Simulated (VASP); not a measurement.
ScSb3S, 5 atoms in the cell. The structure is trigonal, space group R3 (No. 146). Conventional cell: a = 6.919 Å, b = 6.919 Å, c = 8.474 Å, α = 90.00°, β = 90.00°, γ = 120.00°. Within 3.3 Å of Sc (site symmetry 3) lie 6 Sb at 2.54 to 2.55 Å. Sb (site symmetry 1) has 2 Sc at 2.54 to 2.55 Å and 4 Sb at 3.03 to 3.13 Å and 2 S at 3.04 to 3.17 Å within 3.3 Å. S (site symmetry 3) has 12 Sb at 3.04 to 3.92 Å and 8 Sc at 3.97 to 4.51 Å within 4.6 Å. The cell was generated, and may not be a known phase.

```yaml
Program: VASP 6.6.1
Task: relaxation of cell and atoms
Functional: PBE
Potentials_or_basis: VASP PAW PBE potentials, release 64 (Sc_sv, Sb, S)
Cutoff: 600 eV
k_mesh: 4 × 4 × 4
Occupations: gaussian, width 0.1 eV
Spin: no spin polarisation
Dipole_correction: no
Further_INCAR_settings: ALGO = Normal; EDIFF = 1e-06; IBRION = 2; EDIFFG = -0.04; NSW = 90; ISIF = 3
```

Potentials or basis: VASP PAW PBE potentials, release 64 (Sc_sv, Sb, S).

Command:

```sh
$ cat potpaw_PBE.64/Sc_sv/POTCAR potpaw_PBE.64/Sb/POTCAR potpaw_PBE.64/S/POTCAR > POTCAR
$ mpirun -np 1 vasp_std > vasp.out
```

Hardware: 1 thread of Intel(R) Xeon(R) Platinum 8259CL CPU @ 2.50GHz (Skylake/Cascade Lake) (shared host).

Question: How long does it take, and how much memory?

Answer: Run time: 19 min on 1 thread of Intel(R) Xeon(R) Platinum 8259CL CPU @ 2.50GHz (Skylake/Cascade Lake), on a shared host, peak memory 0.27 GiB. Counts: scf iterations 307, k points 14, ion steps 35.
